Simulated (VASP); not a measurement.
# Si (Pm-3m) in VASP: settings compared

Aim: see how the results for Si move with the level of theory and the settings. Levels: PBEsol, LDA, r2SCAN. Tasks: electric field gradients.

Everything below comes from runs of VASP 6.6.1. Logs are shortened: lines on timing, memory, paths and dates and some standing lists are left out, and cuts for length are marked.

## 1. The cell of the first run

Symmetry: Pm-3m, No. 221, cubic system. Conventional cell: a = 2.498 Å, b = 2.498 Å, c = 2.498 Å, α = 90.00°, β = 90.00°, γ = 90.00°. Within 3.3 Å of Si (site symmetry m-3m) lie 6 Si at 2.50 Å.

This isn't the form of Si at room conditions, which is diamond.

## 2. Electric field gradients, PBEsol (15.59 Å³/atom)

Input file INCAR:

```
SYSTEM = Si
  PREC = Accurate
  ENCUT = 400
  EDIFF = 1E-8
  ISMEAR = -1
  SIGMA = 0.03
  LREAL = .FALSE.
  LASPH = .TRUE.
  NELM = 120
  ALGO = Normal
  ISIF = 2
  LWAVE = .FALSE.
  LCHARG = .FALSE.
  GGA = PS
  LEFG = .TRUE.
  NBANDS = 8
  GGA_COMPAT = .FALSE.
```

Input file KPOINTS:

```
regular mesh
0
G
  14 14 14
  0 0 0
```

Input file POSCAR:

```
Si
1.0
    2.4981242250      0.0000000000      0.0000000000
    0.0000000000      2.4981242250      0.0000000000
    0.0000000000      0.0000000000      2.4981242250
Si
1
Direct
    0.0000000000      0.0000000000      0.0000000000
```

Potentials or basis: VASP PAW PBE potentials, release 64 (Si).

Run with:

```bash
$ cat potpaw_PBE.64/Si/POTCAR > POTCAR
$ mpirun -np 1 vasp_std > vasp.out
```

OUTCAR:

```text
SYSTEM = Si
   PREC = Accurate
   ENCUT = 400
   EDIFF = 1E-8
   ISMEAR = -1
   LREAL = .FALSE.
   LASPH = .TRUE.
   NELM = 120
   ISIF = 2
   GGA = PS

 ion  position               nearest neighbor table
   1  0.000  0.000  0.000-

  LATTYP: Found a simple cubic cell.
 ALAT       =     2.4981242250

  Lattice vectors:

 A1 = (   2.4981242250,   0.0000000000,   0.0000000000)
 A2 = (   0.0000000000,   2.4981242250,   0.0000000000)
 A3 = (   0.0000000000,   0.0000000000,   2.4981242250)

Analysis of symmetry for initial positions (statically):
=====================================================================
 Subroutine PRICEL returns:
 Original cell was already a primitive cell.

 Routine SETGRP: Setting up the symmetry group for a
 simple cubic supercell.

 Subroutine GETGRP returns: Found 48 space group operations
 (whereof 48 operations were pure point group operations)
 out of a pool of 48 trial point group operations.

The static configuration has the point symmetry O_h .

Analysis of symmetry for dynamics (positions and initial velocities):
=====================================================================
 Subroutine PRICEL returns:
 Original cell was already a primitive cell.

 Routine SETGRP: Setting up the symmetry group for a
 simple cubic supercell.

 Subroutine GETGRP returns: Found 48 space group operations
 (whereof 48 operations were pure point group operations)
 out of a pool of 48 trial point group operations.

The dynamic configuration has the point symmetry O_h .

 Subroutine INISYM returns: Found 48 space group operations
 (whereof 48 operations are pure point group operations),
 and found     1 'primitive' translations

----------------------------------------------------------------------------------------

                                     Primitive cell

  volume of cell :      15.5899

  direct lattice vectors                    reciprocal lattice vectors
     2.498124225  0.000000000  0.000000000     0.400300349  0.000000000  0.000000000
     0.000000000  2.498124225  0.000000000     0.000000000  0.400300349  0.000000000
     0.000000000  0.000000000  2.498124225     0.000000000  0.000000000  0.400300349

  length of vectors
     2.498124225  2.498124225  2.498124225     0.400300349  0.400300349  0.400300349

  position of ions in fractional coordinates (direct lattice)
     0.000000000  0.000000000  0.000000000

  ion indices of the primitive-cell ions
   primitive index   ion index
                 1           1

----------------------------------------------------------------------------------------

 KPOINTS: regular mesh

Automatic generation of k-mesh.
 Grid dimensions read from file:
 generate k-points for:   14   14   14

 Generating k-lattice:

  Cartesian coordinates                     Fractional coordinates (reciprocal lattice)
     0.028592882  0.000000000  0.000000000     0.071428571  0.000000000  0.000000000
     0.000000000  0.028592882  0.000000000     0.000000000  0.071428571  0.000000000
     0.000000000  0.000000000  0.028592882     0.000000000  0.000000000  0.071428571

  Length of vectors
     0.028592882  0.028592882  0.028592882

  Shift w.r.t. Gamma in fractional coordinates (k-lattice)
     0.000000000  0.000000000  0.000000000

 Subroutine IBZKPT returns following result:
 ===========================================

 Found    120 irreducible k-points:

 Following reciprocal coordinates:
            Coordinates               Weight
  0.000000  0.000000  0.000000      1.000000
  0.071429  0.000000  0.000000      6.000000
  0.142857  0.000000  0.000000      6.000000
  0.214286  0.000000  0.000000      6.000000
  0.285714  0.000000  0.000000      6.000000
  0.357143  0.000000  0.000000      6.000000
[... 16 lines left out ...]
  0.285714  0.214286  0.000000     24.000000
  0.357143  0.214286  0.000000     24.000000
 [... further k-points ...]
   k-points           NKPTS =    120   k-points in BZ     NKDIM =    120   number of bands    NBANDS=      8
   number of dos      NEDOS =    301   number of ions     NIONS =      1
   total plane-waves  NPLWV =   4096
   dimension x,y,z NGX =    16 NGY =   16 NGZ =   16
   dimension x,y,z NGXF=    32 NGYF=   32 NGZF=   32
   ions per type =               1
   NGX,Y,Z   is equivalent  to a cutoff of  10.65, 10.65, 10.65 a.u.
   NGXF,Y,Z  is equivalent  to a cutoff of  21.30, 21.30, 21.30 a.u.
 SYSTEM =  Si
   PREC   = accura    normal or accurate (medium, high low for compatibility)
   ISTART =      0    job   : 0-new  1-cont  2-samecut
   ICHARG =      2    charge: 1-file 2-atom 10-const
   ISPIN  =      1    spin polarized calculation?
   LNONCOLLINEAR =      F non collinear calculations
   LSORBIT =      F    spin-orbit coupling
   LASPH  =      T    aspherical Exc in radial PAW
   ENCUT  =  400.0 eV  29.40 Ry    5.42 a.u.   4.07  4.07  4.07*2*pi/ulx,y,z
   NELM   =    120;   NELMIN=  2; NELMDL= -5     # of ELM steps
   EDIFF  = 0.1E-07   stopping-criterion for ELM
   LREAL  =      F    real-space projection
   EDIFFG = 0.1E-06   stopping-criterion for IOM
   NSW    =      0    number of steps for IOM
   IBRION =     -1    ionic relax: 0-MD 1-quasi-New 2-CG
   NFREE  =      0    steps in history (QN), initial steepest desc. (CG)
   ISIF   =      2    stress and relaxation
   ISYM   =      2    0-nonsym 1-usesym 2-fastsym
   POTIM  = 0.5000    time-step for ionic-motion
   TEBEG  =    0.0;   TEEND  =   0.0 temperature during run
   PSTRESS=    0.0 pullay stress
   NELECT =       4.0000    total number of electrons
   NUPDOWN=      -1.0000    fix difference up-down
   EMIN   =  10.00;   EMAX   =-10.00  energy-range for DOS
   EFERMI =   0.00;   METHOD = LEGACY
   ISMEAR =    -1;   SIGMA  =   0.03  broadening in eV -4-tet -1-fermi 0-gaus
   EFERMI_NEDOS =   21; number of points for ismear=-14 and -15
   IALGO  =     38    algorithm
   IMIX   =      4    mixing-type and parameters
     AMIX     =   0.40;   BMIX     =  1.00
     AMIX_MAG =   1.60;   BMIX_MAG =  1.00
  volume/ion in A,a.u.               =      15.59       105.21
  Fermi-wavevector in a.u.,A,eV,Ry     =   1.040273  1.965832 14.723798  1.082169
  Thomas-Fermi vector in A             =   2.174842
   LORBIT       =      0    0 simple, 1 ext, 2 COOP (PROOUT), +10 PAW based schemes
   GGA     = PS    functional components
   LHFCALC =     F    Hartree Fock is set to
   AEXX    =    0.0000 exact exchange contribution
   IVDW    =     0    specifies the selected vdW correction
   LEPSILON=     F    determine dielectric tensor
   LRPA    =     F    only Hartree local field effects (RPA)
 non-spin polarized calculation
  energy-cutoff  :      400.00
  volume of cell :       15.59
 maximum number of plane-waves:       300
   NGX =  9   NGY =  9   NGZ =  9

 number of electron       4.0000002 magnetization

 Free energy of the ion-electron system (eV)
  ---------------------------------------------------
  ext. energy  EPLUGINS =         0.00000000
  ---------------------------------------------------
  free energy    TOTEN  =        -5.48978952 eV

  energy without entropy =       -5.48946706  energy(sigma->0) =       -5.48962829

 E-fermi :   8.7557     XC(G=0): -10.8442

 val. band max:        8.6596277310   @ k =   0.5000   0.4286   0.2857
 cond. band min:       8.8193612504   @ k =   0.5000   0.5000   0.4286
 fundamental gap:      0.1597335194
 Fermi energy:         8.7556919234

 k-point     1 :       0.0000    0.0000    0.0000
  band No.  band energies     occupation
      1      -4.8351      2.00000
      2      16.1640      0.00000
      3      16.1640      0.00000
      4      16.6141      0.00000
      5      16.6141      0.00000
      6      16.6141      0.00000
      7      24.7152      0.00000
      8      33.9458      0.00000

 k-point     2 :       0.0714    0.0000    0.0000
  band No.  band energies     occupation
      1      -4.7185      2.00000
      2      13.8697      0.00000
      3      16.2586      0.00000
      4      16.7107      0.00000
      5      16.7107      0.00000
      6      18.7237      0.00000
      7      25.1477      0.00000
      8      33.0911      0.00000

 k-point     3 :       0.1429    0.0000    0.0000
  band No.  band energies     occupation
      1      -4.3699      2.00000
      2      11.3714      0.00000
      3      16.5367      0.00000
      4      16.9990      0.00000
      5      16.9990      0.00000
      6      20.6045      0.00000
      7      26.4801      0.00000
      8      31.2619      0.00000
[... 210 lines left out ...]
 k-point    23 :       0.2857    0.2143    0.0000
  band No.  band energies     occupation
      1      -1.9569      2.00000
      2       7.5513      2.00000
      3      10.9460      0.00000
      4      18.9668      0.00000
      5      19.7708      0.00000
      6      22.6833      0.00000
      7      27.9699      0.00000
      8      28.6198      0.00000

 k-point    24 :       0.3571    0.2143    0.0000
  band No.  band energies     occupation
      1      -0.9547      2.00000
      2       5.6003      2.00000
      3      11.7096      0.00000
      4      18.4390      0.00000
      5      19.7464      0.00000
      6      23.0088      0.00000
      7      26.2659      0.00000
      8      28.8624      0.00000

 [... further k-points ...]
[... 5 lines left out ...]
  --------------------------------------------------------------------------------------
  -------------------------------------------------------------------------------------
  Total        0.2223282      0.2223282      0.2223282      0.0000000      0.0000000      0.0000000
  in kB       22.8487863     22.8487863     22.8487863      0.0000000      0.0000000      0.0000000
  external PRESSURE =      22.8487863 kB  Pullay stress =       0.0000000 kB

 VOLUME and BASIS-vectors are now :
 -----------------------------------------------------------------------------
  energy-cutoff  :      400.00
  volume of cell :       15.59
      direct lattice vectors                 reciprocal lattice vectors
     2.498124225  0.000000000  0.000000000     0.400300349  0.000000000  0.000000000
     0.000000000  2.498124225  0.000000000     0.000000000  0.400300349  0.000000000
     0.000000000  0.000000000  2.498124225     0.000000000  0.000000000  0.400300349

 POSITION                                       TOTAL-FORCE (eV/Angst)
 -----------------------------------------------------------------------------------
      0.00000      0.00000      0.00000         0.000000      0.000000      0.000000
 -----------------------------------------------------------------------------------
    total drift:                               -0.000000     -0.000000     -0.000000

  FREE ENERGIE OF THE ION-ELECTRON SYSTEM (eV)
  ---------------------------------------------------
  free  energy   TOTEN  =        -5.4897895168 eV

  energy  without entropy=       -5.4894670571  energy(sigma->0) =       -5.48962829

 Electric field gradients (V/A^2)
---------------------------------------------------------------------
 ion       V_xx      V_yy      V_zz      V_xy      V_xz      V_yz
---------------------------------------------------------------------
   1      -0.000    -0.000     0.000     0.000    -0.000     0.000
---------------------------------------------------------------------

 Electric field gradients after diagonalization (V/A^2)
 (convention: |V_zz| > |V_xx| > |V_yy|)
----------------------------------------------------------------------
 ion       V_xx      V_yy      V_zz     asymmetry (V_yy - V_xx)/ V_zz
----------------------------------------------------------------------
   1      -0.000    -0.000     0.000       0.047
----------------------------------------------------------------------

           NMR quadrupolar parameters

 Cq : quadrupolar parameter    Cq=e*Q*V_zz/h
 eta: asymmetry parameters     (V_yy - V_xx)/ V_zz
 Q  : nuclear electric quadrupole moment in mb (millibarn)
----------------------------------------------------------------------
 ion       Cq(MHz)       eta       Q (mb)
----------------------------------------------------------------------
   1       0.000       0.047       1.000
----------------------------------------------------------------------
```

It took 5.7 s on 1 thread of Intel Xeon 6975P-C (Granite Rapids), shared host; peak memory 0.1 GiB.

Results:

| Quantity | Value |
| --- | --- |
| Free energy | -5.4898 eV |
| Pressure | 2.3 GPa |
| Band gap on the k mesh | zero (bands 2 and 3 overlap by 10.46 eV) |
| Largest electric field gradient by atom | under 0.05 V/Å² on every atom |

Levels at points of the mesh, in eV from the Fermi level:
```
           k point  band 1  band 2  band 3  band 4  band 5  band 6  band 7
(0.00, 0.00, 0.00)  -13.59    7.41    7.41    7.86    7.86    7.86   15.96
(0.50, 0.00, 0.00)   -8.79   -6.87   10.13   11.41   11.41   14.70   14.70
(0.50, 0.50, 0.00)   -3.43   -3.05   -3.05    1.18   14.87   17.42   17.42
(0.50, 0.50, 0.50)    0.54    0.54    0.54    4.02    4.97    4.97    4.97
```

Caveat: the PAW data sets were made with another functional, which shifts forces and pressure a little.

## 3. Electric field gradients, LDA

This run uses another cell than the first one, of 16.24 Å³/atom.

Input file INCAR:

```
SYSTEM = Si
ALGO     = Normal         ! electronic algorithm
EDIFF    = 1E-8           ! SCF threshold, eV
ENCUT    = 400            ! plane-wave cutoff, eV
GGA      = CA             ! functional
GGA_COMPAT= .False.      
ISIF     = 2              ! what is computed and relaxed
ISMEAR   = -1             ! smearing method
LASPH    = .True.         ! aspherical terms in the spheres
LCHARG   = .False.        ! write CHGCAR
LEFG     = .True.       
LREAL    = .False.        ! projectors in reciprocal space
LWAVE    = .False.        ! write WAVECAR
NBANDS   = 8              ! bands
NELM     = 120            ! most SCF steps
PREC     = Accurate       ! precision mode
SIGMA    = 0.03           ! smearing width, eV
```

Input file KPOINTS:

```
k-points
0
Gamma
  14 14 14
  0 0 0
```

Input file POSCAR:

```
Si
1.0
    2.5323493578      0.0000000000      0.0000000000
    0.0000000000      2.5323493578      0.0000000000
    0.0000000000      0.0000000000      2.5323493578
Si
1
Direct
    0.0000000000      0.0000000000      0.0000000000
```

Potentials or basis: VASP PAW LDA potentials, release 64 (Si).

Run with:

```bash
$ cat potpaw_LDA.64/Si/POTCAR > POTCAR
$ mpirun -np 1 vasp_std > vasp.out
```

OUTCAR:

```text
SYSTEM = Si
   EDIFF = 1E-8
   ENCUT = 400
   GGA = CA
   ISIF = 2
   ISMEAR = -1
   LASPH = .True.
   LREAL = .False.
   NELM = 120
   PREC = Accurate

 ion  position               nearest neighbor table
   1  0.000  0.000  0.000-

  LATTYP: Found a simple cubic cell.
 ALAT       =     2.5323493578

  Lattice vectors:

 A1 = (   2.5323493578,   0.0000000000,   0.0000000000)
 A2 = (   0.0000000000,   2.5323493578,   0.0000000000)
 A3 = (   0.0000000000,   0.0000000000,   2.5323493578)

Analysis of symmetry for initial positions (statically):
=====================================================================
 Subroutine PRICEL returns:
 Original cell was already a primitive cell.

 Routine SETGRP: Setting up the symmetry group for a
 simple cubic supercell.

 Subroutine GETGRP returns: Found 48 space group operations
 (whereof 48 operations were pure point group operations)
 out of a pool of 48 trial point group operations.

The static configuration has the point symmetry O_h .

Analysis of symmetry for dynamics (positions and initial velocities):
=====================================================================
 Subroutine PRICEL returns:
 Original cell was already a primitive cell.

 Routine SETGRP: Setting up the symmetry group for a
 simple cubic supercell.

 Subroutine GETGRP returns: Found 48 space group operations
 (whereof 48 operations were pure point group operations)
 out of a pool of 48 trial point group operations.

The dynamic configuration has the point symmetry O_h .

 Subroutine INISYM returns: Found 48 space group operations
 (whereof 48 operations are pure point group operations),
 and found     1 'primitive' translations

[... 144 lines left out ...]
 fundamental gap:      0.1388613057
 Fermi energy:         8.1947951552

 k-point     1 :       0.0000    0.0000    0.0000
  band No.  band energies     occupation
      1      -4.9414      2.00000
      2      15.6647      0.00000
      3      15.6647      0.00000
      4      15.7735      0.00000
      5      15.7735      0.00000
      6      15.7735      0.00000
      7      23.6894      0.00000
      8      32.6511      0.00000
[... 243 lines left out ...]
 k-point    24 :       0.3571    0.2143    0.0000
  band No.  band energies     occupation
      1      -1.1976      2.00000
      2       5.2405      2.00000
      3      11.1168      0.00000
      4      17.8307      0.00000
      5      18.7467      0.00000
      6      22.1050      0.00000
      7      25.3347      0.00000
      8      27.8960      0.00000

 [... further k-points ...]
[... 5 lines left out ...]
  --------------------------------------------------------------------------------------
  -------------------------------------------------------------------------------------
  Total       -0.3689030     -0.3689030     -0.3689030      0.0000000      0.0000000     -0.0000000
  in kB      -36.3958561    -36.3958561    -36.3958561      0.0000000      0.0000000     -0.0000000
  external PRESSURE =     -36.3958561 kB  Pullay stress =       0.0000000 kB

 VOLUME and BASIS-vectors are now :
 -----------------------------------------------------------------------------
  energy-cutoff  :      400.00
  volume of cell :       16.24
      direct lattice vectors                 reciprocal lattice vectors
     2.532349358  0.000000000  0.000000000     0.394890222  0.000000000  0.000000000
     0.000000000  2.532349358  0.000000000     0.000000000  0.394890222  0.000000000
     0.000000000  0.000000000  2.532349358     0.000000000  0.000000000  0.394890222

 POSITION                                       TOTAL-FORCE (eV/Angst)
 -----------------------------------------------------------------------------------
      0.00000      0.00000      0.00000         0.000000      0.000000      0.000000
 -----------------------------------------------------------------------------------
    total drift:                               -0.000000      0.000000      0.000000

  FREE ENERGIE OF THE ION-ELECTRON SYSTEM (eV)
  ---------------------------------------------------
  free  energy   TOTEN  =        -5.6816824799 eV

  energy  without entropy=       -5.6811838637  energy(sigma->0) =       -5.68143317

 Electric field gradients (V/A^2)
---------------------------------------------------------------------
 ion       V_xx      V_yy      V_zz      V_xy      V_xz      V_yz
---------------------------------------------------------------------
   1       0.000     0.000     0.000    -0.000     0.000    -0.000
---------------------------------------------------------------------

 Electric field gradients after diagonalization (V/A^2)
 (convention: |V_zz| > |V_xx| > |V_yy|)
----------------------------------------------------------------------
 ion       V_xx      V_yy      V_zz     asymmetry (V_yy - V_xx)/ V_zz
----------------------------------------------------------------------
   1       0.000     0.000     0.000      -0.165
----------------------------------------------------------------------

           NMR quadrupolar parameters

 Cq : quadrupolar parameter    Cq=e*Q*V_zz/h
 eta: asymmetry parameters     (V_yy - V_xx)/ V_zz
 Q  : nuclear electric quadrupole moment in mb (millibarn)
----------------------------------------------------------------------
 ion       Cq(MHz)       eta       Q (mb)
----------------------------------------------------------------------
   1       0.000      -0.165       1.000
----------------------------------------------------------------------
```

It took 8.2 s on 1 thread of Intel Xeon 6975P-C (Granite Rapids), shared host; peak memory 0.11 GiB.

Results:

- Free energy: -5.6817 eV
- Pressure: -3.6 GPa
- Band gap on the k mesh: zero (bands 2 and 3 overlap by 10.32 eV)
- Largest electric field gradient by atom: under 0.05 V/Å² on every atom

Caveat: the cell stands under tension.

[end of part 1 of 3]

The gap in the log of VASP goes by the Fermi energy; the results here count the filled bands.